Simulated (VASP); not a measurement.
# Sc4BP3 (I4/mmm) in VASP: single point with PBE

Aim: the single point of Sc4BP3 with PBE.

Program: VASP 6.6.1. These are calculated values, not measurements. Logs are shortened: lines on timing, memory, paths and dates and some standing lists are left out, and cuts for length are marked.

**1. The cell of the first run**

Symmetry: I4/mmm, No. 139, tetragonal system. Conventional cell: a = 9.495 Å, b = 9.495 Å, c = 4.547 Å, α = 90.00°, β = 90.00°, γ = 90.00°. Sc (site symmetry m2m) has 3 P at 2.47 to 2.54 Å and 2 B at 3.36 Å and 2 Sc at 3.49 Å within 3.5 Å. B (site symmetry 4/mmm) has 2 P at 2.27 Å within 3.0 Å. P (site symmetry -4m2) has 2 P at 2.27 Å and 4 Sc at 2.54 Å within 3.0 Å. P (site symmetry 4/mmm) has 2 B at 2.27 Å and 4 Sc at 2.47 Å within 3.0 Å.

The cell was generated, and may not be a known phase.

**2. Single point, PBE**

Contents of INCAR:

```
PREC     = Accurate       # precision mode
ENCUT    = 500            # plane-wave cutoff, eV
EDIFF    = 1E-6           # SCF threshold, eV
ISMEAR   = 0              # smearing method
SIGMA    = 0.2            # smearing width, eV
LREAL    = False          # projectors in reciprocal space
LASPH    = True           # aspherical terms in the spheres
NELM     = 120            # most SCF steps
ALGO     = Normal         # electronic algorithm
ISIF     = 2              # what is computed and relaxed
LWAVE    = False          # write WAVECAR
LCHARG   = True           # write CHGCAR
GGA      = PE             # functional
LELF     = True           # ELF
LVHAR    = True         
NBANDS   = 41             # bands
GGA_COMPAT= False
```

Contents of KPOINTS:

```
regular mesh
0
Gamma
  4 4 4
```

Contents of POSCAR:

```
Sc4BP3
1.0
   -4.7472807417      4.7472807417      2.2734011471
    4.7472807417     -4.7472807417      2.2734011471
    4.7472807417      4.7472807417     -2.2734011471
Sc B P
4 1 3
Direct
    0.0000000000      0.7397833863      0.7397833863
    0.0000000000      0.2602166137      0.2602166137
    0.7397833863      0.0000000000      0.7397833863
    0.2602166137      0.0000000000      0.2602166137
    0.5000000000      0.5000000000      0.0000000000
    0.7500000000      0.2500000000      0.5000000000
    0.2500000000      0.7500000000      0.5000000000
    0.0000000000      0.0000000000      0.0000000000
```

Potentials or basis: VASP PAW PBE potentials, release 64 (Sc_sv, B, P).

Started as:

```
cat potpaw_PBE.64/Sc_sv/POTCAR potpaw_PBE.64/B/POTCAR potpaw_PBE.64/P/POTCAR > POTCAR
mpirun -np 1 vasp_std > vasp.out
```

OUTCAR:

```text
PREC = Accurate
   ENCUT = 500
   EDIFF = 1E-6
   ISMEAR = 0
   LREAL = False
   LASPH = True
   NELM = 120
   ISIF = 2
   GGA = PE

 ion  position               nearest neighbor table
   1  0.000  0.740  0.740-   8 2.47   7 2.54   6 2.54
   2  0.000  0.260  0.260-   8 2.47   7 2.54   6 2.54
   3  0.740  0.000  0.740-   8 2.47   7 2.54   6 2.54
   4  0.260  0.000  0.260-   8 2.47   7 2.54   6 2.54
   5  0.500  0.500  0.000-   8 2.27   8 2.27
   6  0.750  0.250  0.500-   7 2.27   7 2.27   3 2.54   4 2.54   1 2.54   2 2.54
   7  0.250  0.750  0.500-   6 2.27   6 2.27   3 2.54   4 2.54   1 2.54   2 2.54
   8  0.000  0.000  0.000-   5 2.27   5 2.27   3 2.47   4 2.47   1 2.47   2 2.47

  LATTYP: Found a body centered tetragonal cell.
 ALAT       =     9.4945614834
 C/A-ratio  =     0.4788849177

  Lattice vectors:

 A1 = (  -4.7472807417,   4.7472807417,   2.2734011471)
 A2 = (   4.7472807417,  -4.7472807417,   2.2734011471)
 A3 = (   4.7472807417,   4.7472807417,  -2.2734011471)

Analysis of symmetry for initial positions (statically):
=====================================================================
 Subroutine PRICEL returns:
 Original cell was already a primitive cell.

 Routine SETGRP: Setting up the symmetry group for a
 body centered tetragonal supercell.

 Subroutine GETGRP returns: Found 16 space group operations
 (whereof 16 operations were pure point group operations)
 out of a pool of 16 trial point group operations.

The static configuration has the point symmetry D_4h.

Analysis of symmetry for dynamics (positions and initial velocities):
=====================================================================
 Subroutine PRICEL returns:
 Original cell was already a primitive cell.

 Routine SETGRP: Setting up the symmetry group for a
 body centered tetragonal supercell.

 Subroutine GETGRP returns: Found 16 space group operations
 (whereof 16 operations were pure point group operations)
 out of a pool of 16 trial point group operations.

The dynamic configuration has the point symmetry D_4h.

 Subroutine INISYM returns: Found 16 space group operations
 (whereof 16 operations are pure point group operations),
 and found     1 'primitive' translations

----------------------------------------------------------------------------------------

                                     Primitive cell

  volume of cell :     204.9396

  direct lattice vectors                    reciprocal lattice vectors
    -4.747280742  4.747280742  2.273401147     0.000000000  0.105323453  0.219934788
     4.747280742 -4.747280742  2.273401147     0.105323453  0.000000000  0.219934788
     4.747280742  4.747280742 -2.273401147     0.105323453  0.105323453  0.000000000

  length of vectors
     7.088138095  7.088138095  7.088138095     0.243853113  0.243853113  0.148949856

  position of ions in fractional coordinates (direct lattice)
     0.000000000  0.739783386  0.739783386
     0.000000000  0.260216614  0.260216614
     0.739783386  0.000000000  0.739783386
     0.260216614  0.000000000  0.260216614
     0.500000000  0.500000000  0.000000000
     0.750000000  0.250000000  0.500000000
     0.250000000  0.750000000  0.500000000
     0.000000000  0.000000000  0.000000000

  ion indices of the primitive-cell ions
   primitive index   ion index
                 1           1
                 2           2
                 3           3
                 4           4
                 5           5
                 6           6
                 7           7
                 8           8

----------------------------------------------------------------------------------------

 KPOINTS: regular mesh

Automatic generation of k-mesh.
 Grid dimensions read from file:
 generate k-points for:    4    4    4

 Generating k-lattice:

  Cartesian coordinates                     Fractional coordinates (reciprocal lattice)
     0.000000000  0.026330863  0.054983697     0.250000000  0.000000000  0.000000000
     0.026330863  0.000000000  0.054983697     0.000000000  0.250000000  0.000000000
     0.026330863  0.026330863  0.000000000     0.000000000  0.000000000  0.250000000

  Length of vectors
     0.060963278  0.060963278  0.037237464

  Shift w.r.t. Gamma in fractional coordinates (k-lattice)
     0.000000000  0.000000000  0.000000000

 Subroutine IBZKPT returns following result:
 ===========================================

 Found     13 irreducible k-points:

 Following reciprocal coordinates:
            Coordinates               Weight
  0.000000  0.000000  0.000000      1.000000
  0.250000 -0.000000  0.000000      8.000000
  0.500000 -0.000000  0.000000      4.000000
  0.250000  0.250000  0.000000      8.000000
  0.500000  0.250000  0.000000     16.000000
 -0.250000  0.250000  0.000000      4.000000
  0.500000  0.500000  0.000000      2.000000
  0.250000  0.250000  0.250000      2.000000
 -0.250000  0.250000  0.250000      4.000000
  0.500000  0.500000  0.250000      4.000000
 -0.250000  0.500000  0.250000      8.000000
 -0.250000 -0.250000  0.250000      2.000000
  0.500000  0.500000  0.500000      1.000000
   k-points           NKPTS =     13   k-points in BZ     NKDIM =     13   number of bands    NBANDS=     41
   number of dos      NEDOS =    301   number of ions     NIONS =      8
   total plane-waves  NPLWV = 157464
   dimension x,y,z NGX =    54 NGY =   54 NGZ =   54
   dimension x,y,z NGXF=   108 NGYF=  108 NGZF=  108
   ions per type =               4   1   3
   NGX,Y,Z   is equivalent  to a cutoff of  12.67, 12.67, 12.67 a.u.
   NGXF,Y,Z  is equivalent  to a cutoff of  25.33, 25.33, 25.33 a.u.
 SYSTEM =  unknown system
   PREC   = accura    normal or accurate (medium, high low for compatibility)
   ISTART =      0    job   : 0-new  1-cont  2-samecut
   ICHARG =      2    charge: 1-file 2-atom 10-const
   ISPIN  =      1    spin polarized calculation?
   LNONCOLLINEAR =      F non collinear calculations
   LSORBIT =      F    spin-orbit coupling
   LASPH  =      T    aspherical Exc in radial PAW
   ENCUT  =  500.0 eV  36.75 Ry    6.06 a.u.  12.92 12.92 12.92*2*pi/ulx,y,z
   NELM   =    120;   NELMIN=  2; NELMDL= -5     # of ELM steps
   EDIFF  = 0.1E-05   stopping-criterion for ELM
   LREAL  =      F    real-space projection
   EDIFFG = 0.1E-04   stopping-criterion for IOM
   NSW    =      0    number of steps for IOM
   IBRION =     -1    ionic relax: 0-MD 1-quasi-New 2-CG
   NFREE  =      0    steps in history (QN), initial steepest desc. (CG)
   ISIF   =      2    stress and relaxation
   ISYM   =      2    0-nonsym 1-usesym 2-fastsym
   POTIM  = 0.5000    time-step for ionic-motion
   TEBEG  =    0.0;   TEEND  =   0.0 temperature during run
   PSTRESS=    0.0 pullay stress
   NELECT =      62.0000    total number of electrons
   NUPDOWN=      -1.0000    fix difference up-down
   EMIN   =  10.00;   EMAX   =-10.00  energy-range for DOS
   EFERMI =   0.00;   METHOD = LEGACY
   ISMEAR =     0;   SIGMA  =   0.20  broadening in eV -4-tet -1-fermi 0-gaus
   EFERMI_NEDOS =   21; number of points for ismear=-14 and -15
   IALGO  =     38    algorithm
   IMIX   =      4    mixing-type and parameters
     AMIX     =   0.40;   BMIX     =  1.00
     AMIX_MAG =   1.60;   BMIX_MAG =  1.00
  volume/ion in A,a.u.               =      25.62       172.88
  Fermi-wavevector in a.u.,A,eV,Ry     =   1.098998  2.076804 16.433060  1.207796
  Thomas-Fermi vector in A             =   2.235385
   LORBIT       =      0    0 simple, 1 ext, 2 COOP (PROOUT), +10 PAW based schemes
   GGA     = PE    functional components
   LHFCALC =     F    Hartree Fock is set to
   AEXX    =    0.0000 exact exchange contribution
   IVDW    =     0    specifies the selected vdW correction
   LEPSILON=     F    determine dielectric tensor
   LRPA    =     F    only Hartree local field effects (RPA)
 non-spin polarized calculation
 Gauss-broadening in eV      SIGMA  =   0.20
  energy-cutoff  :      500.00
  volume of cell :      204.94
 maximum number of plane-waves:      5228
 NGX is ok and might be reduce to    54

 number of electron      61.9999998 magnetization

 Free energy of the ion-electron system (eV)
  ---------------------------------------------------
  ext. energy  EPLUGINS =         0.00000000
  ---------------------------------------------------
  free energy    TOTEN  =       -47.03744983 eV

  energy without entropy =      -46.89963886  energy(sigma->0) =      -46.96854435

 E-fermi :   3.1506     XC(G=0):  -8.7679

 val. band max:        3.1439219338   @ k =  -0.2500   0.2500   0.0000
 cond. band min:       3.1838955034   @ k =   0.2500  -0.0000   0.0000
 fundamental gap:      0.0399735696
 Fermi energy:         3.1505539156

 k-point     1 :       0.0000    0.0000    0.0000
  band No.  band energies     occupation
      1     -46.8711      2.00000
      2     -46.8644      2.00000
      3     -46.8644      2.00000
      4     -46.8584      2.00000
      5     -25.6705      2.00000
      6     -25.6368      2.00000
[... 33 lines left out ...]
     40       4.6618      0.00000
     41       4.9268      0.00000

 k-point     2 :       0.2500   -0.0000    0.0000
  band No.  band energies     occupation
      1     -46.8702      2.00000
      2     -46.8644      2.00000
      3     -46.8643      2.00000
      4     -46.8591      2.00000
      5     -25.6656      2.00000
      6     -25.6364      2.00000
[... 33 lines left out ...]
     40       4.8573      0.00000
     41       5.0367      0.00000

 k-point     3 :       0.5000   -0.0000    0.0000
  band No.  band energies     occupation
      1     -46.8690      2.00000
      2     -46.8645      2.00000
      3     -46.8643      2.00000
      4     -46.8600      2.00000
      5     -25.6604      2.00000
      6     -25.6361      2.00000
[... 33 lines left out ...]
     40       5.1148      0.00000
     41       5.1956      0.00000

 k-point     4 :       0.2500    0.2500    0.0000
  band No.  band energies     occupation
      1     -46.8690      2.00000
      2     -46.8644      2.00000
      3     -46.8644      2.00000
      4     -46.8600      2.00000
      5     -25.6604      2.00000
      6     -25.6352      2.00000
[... 341 lines left out ...]
     40       5.0279      0.00000
     41       5.1506      0.00000

 k-point    12 :      -0.2500   -0.2500    0.2500
  band No.  band energies     occupation
      1     -46.8691      2.00000
      2     -46.8643      2.00000
      3     -46.8643      2.00000
      4     -46.8601      2.00000
      5     -25.6596      2.00000
      6     -25.6360      2.00000
[... 33 lines left out ...]
     40       5.0966      0.00000
     41       5.4523      0.00000

 k-point    13 :       0.5000    0.5000    0.5000
  band No.  band energies     occupation
      1     -46.8674      2.00000
      2     -46.8644      2.00000
      3     -46.8644      2.00000
      4     -46.8621      2.00000
      5     -25.6495      2.00000
      6     -25.6338      2.00000
[... 33 lines left out ...]
     40       5.0649      0.00000
     41       5.1108      0.00000

------------------------ aborting loop because EDIFF is reached ----------------------------------------

  FORCE on cell =-STRESS in cart. coord.  units (eV):
  Direction    XX          YY          ZZ          XY          YZ          ZX
  --------------------------------------------------------------------------------------
  -------------------------------------------------------------------------------------
  Total        0.1615073      0.1615073     -0.1457444      0.0000000     -0.0000000     -0.0000000
  in kB        1.2626319      1.2626319     -1.1394011      0.0000000     -0.0000000     -0.0000000
  external PRESSURE =       0.4619542 kB  Pullay stress =       0.0000000 kB

 VOLUME and BASIS-vectors are now :
 -----------------------------------------------------------------------------
  energy-cutoff  :      500.00
  volume of cell :      204.94
      direct lattice vectors                 reciprocal lattice vectors
    -4.747280742  4.747280742  2.273401147     0.000000000  0.105323453  0.219934788
     4.747280742 -4.747280742  2.273401147     0.105323453  0.000000000  0.219934788
     4.747280742  4.747280742 -2.273401147     0.105323453  0.105323453  0.000000000

 POSITION                                       TOTAL-FORCE (eV/Angst)
 -----------------------------------------------------------------------------------
      7.02392      0.00000      0.00000         0.007884      0.000000      0.000000
      2.47064      0.00000      0.00000        -0.007884     -0.000000     -0.000000
      0.00000      7.02392      0.00000         0.000000      0.007884      0.000000
      0.00000      2.47064      0.00000        -0.000000     -0.007884     -0.000000
      0.00000      0.00000      2.27340         0.000000     -0.000000      0.000000
     -0.00000      4.74728      1.13670         0.000000     -0.000000     -0.000000
      4.74728     -0.00000      1.13670         0.000000     -0.000000     -0.000000
      0.00000      0.00000      0.00000        -0.000000     -0.000000      0.000000
 -----------------------------------------------------------------------------------
    total drift:                               -0.000000     -0.000000      0.000000

  FREE ENERGIE OF THE ION-ELECTRON SYSTEM (eV)
  ---------------------------------------------------
  free  energy   TOTEN  =       -47.0374498341 eV

  energy  without entropy=      -46.8996388613  energy(sigma->0) =      -46.96854435
```

It took 4.8 min on 1 thread of Intel Xeon 8481C, shared host; peak memory 0.44 GiB.

Results:

```
Free energy            : -47.0374 eV
Pressure               : 0.0 GPa
Largest force          : 0.008 eV/Å
Band gap on the k mesh : zero (bands 31 and 32 overlap by 0.39 eV)
```

Forces on the atoms (eV/Å):
```
Sc   0.008  0.000  0.000
Sc  -0.008  0.000  0.000
Sc   0.000  0.008  0.000
Sc   0.000 -0.008  0.000
B    0.000  0.000  0.000
P    0.000  0.000  0.000
P    0.000  0.000  0.000
P    0.000  0.000  0.000
```

Levels at points of the mesh, in eV from the Fermi level:
| k point | band 28 | band 29 | band 30 | band 31 | band 32 | band 33 | band 34 | band 35 |
| --- | --- | --- | --- | --- | --- | --- | --- | --- |
| (0.00, 0.00, 0.00) | -1.16 | -1.16 | -0.31 | -0.11 | -0.11 | -0.08 | 0.74 | 1.05 |
| (0.50, 0.00, 0.00) | -1.07 | -0.47 | -0.38 | -0.08 | 0.20 | 0.52 | 0.66 | 0.79 |
| (0.50, 0.50, 0.00) | -1.08 | -1.06 | -0.65 | 0.24 | 0.31 | 0.53 | 0.59 | 0.82 |
| (0.50, 0.50, 0.50) | -1.21 | -0.67 | -0.67 | 0.15 | 0.42 | 0.57 | 0.57 | 0.61 |

Caveat: the k points lie up to 0.38 Å⁻¹ apart.

The gap in the log of VASP goes by the Fermi energy; the results here count the filled bands.